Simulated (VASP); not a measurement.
The system is ScAl3N3.

```
CELL_PARAMETERS angstrom
4.62449 0.00000 0.00000
0.00000 4.62449 0.00000
0.00000 0.00000 4.62449
ATOMIC_POSITIONS crystal
Sc 0.00000 0.00000 0.00000
Al 0.50000 0.00000 0.00000
Al 0.00000 0.50000 0.00000
Al 0.00000 0.00000 0.50000
N 0.00000 0.50000 0.50000
N 0.50000 0.00000 0.50000
N 0.50000 0.50000 0.00000
```

The cell was generated, and may not be a known phase.

```yaml
Program: VASP 6.6.1
Task: relaxation of cell and atoms
Functional: PBE
Potentials_or_basis: VASP PAW PBE potentials, release 64 (Sc_sv, Al, N)
Cutoff: 600 eV
k_mesh: 4 × 4 × 4
Occupations: gaussian, width 0.2 eV
Spin: no spin polarisation
```

At the start: pressure 5.7 GPa; volume 14.13 Å³/atom.

How do energy, volume and symmetry change on relaxing?

Over 3 steps the energy falls by 21.4 meV/atom and the volume is 15.45 Å³/atom (+9.3 %); space group Pm-3m (No. 221, to 0.1 Å) before and after.

Step by step:
```csv
step,energy change (eV),largest force (eV/Å),pressure (GPa),volume (Å³)
1,0.0000,0.0000,5.70,98.90
2,-0.1448,0.0000,0.90,106.27
3,-0.1496,0.0000,-0.06,108.13
```

Final structure:
```
Sc Al N
1.0
     4.76417    0.00000    0.00000
     0.00000    4.76417    0.00000
     0.00000    0.00000    4.76417
Sc Al N
1 3 3
Direct
  0.00000 0.00000 0.00000
  0.50000 0.00000 0.00000
  0.00000 0.50000 0.00000
  0.00000 0.00000 0.50000
  0.00000 0.50000 0.50000
  0.50000 0.00000 0.50000
  0.50000 0.50000 0.00000
```

Time and hardware: the PBE cell relaxation behind this (7 atoms in its input) took 3.4 min on one MPI rank of Intel Xeon 8259CL. Command: `mpirun -np 1 vasp_std > vasp.out`. The host was shared with other jobs, which can slow a run.
